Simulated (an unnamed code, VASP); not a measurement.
## Two plane-wave programs on Sn3GeO

```
Sn Ge O
1.0
     4.93165    0.00000    0.00000
     0.00000    4.93165    0.00000
     0.00000    0.00000    4.93165
Sn Ge O
3 1 1
Direct
  0.00000 0.50000 0.50000
  0.50000 0.00000 0.50000
  0.50000 0.50000 0.00000
  0.50000 0.50000 0.50000
  0.00000 0.00000 0.00000
```

Alike in both runs: task relaxation of cell and atoms; functional PBE; k mesh 4 × 4 × 4; occupations gaussian, width 0.1 eV; no spin polarisation.

```csv
,VASP,unnamed code
version,VASP 6.6.1,unnamed code
potentials or method,"VASP PAW PBE potentials, release 64 (Sn_d, Ge_d, O), cutoff 600 eV","scalar-relativistic, plane waves, PAW"
valence electrons in the cell,62,62
```

|  | VASP | unnamed code | unnamed code less VASP |
| --- | --- | --- | --- |
| gap on the k mesh at the Fermi level, each at its own relaxed structure (eV) | none | none | - |
| relaxed volume (Å³/atom) | 30.77 | 30.77 | +0.001 |
| relaxed length of the cell vector where the two differ most in proportion (Å) | 5.358 | 5.358 | +0.0001 |

A gap of «none» marks a metal or a gap that the smearing closes.

Noted on VASP's run: the volume moved by over 15 %.

Time and hardware:

- unnamed code: 50 s of wall time on 1 thread of an Intel Xeon at 2.5 GHz (Skylake/Cascade Lake), started by `dft run input.yaml --threads 1 --pin off --max-ram 2560MiB --backend cpu --events-out ev --progress --plain --runs-dir out`.

Each run was timed once on a shared host, so it is rough. The unnamed code's time covers its whole relaxation, of 7 steps. The unnamed code was a development build.
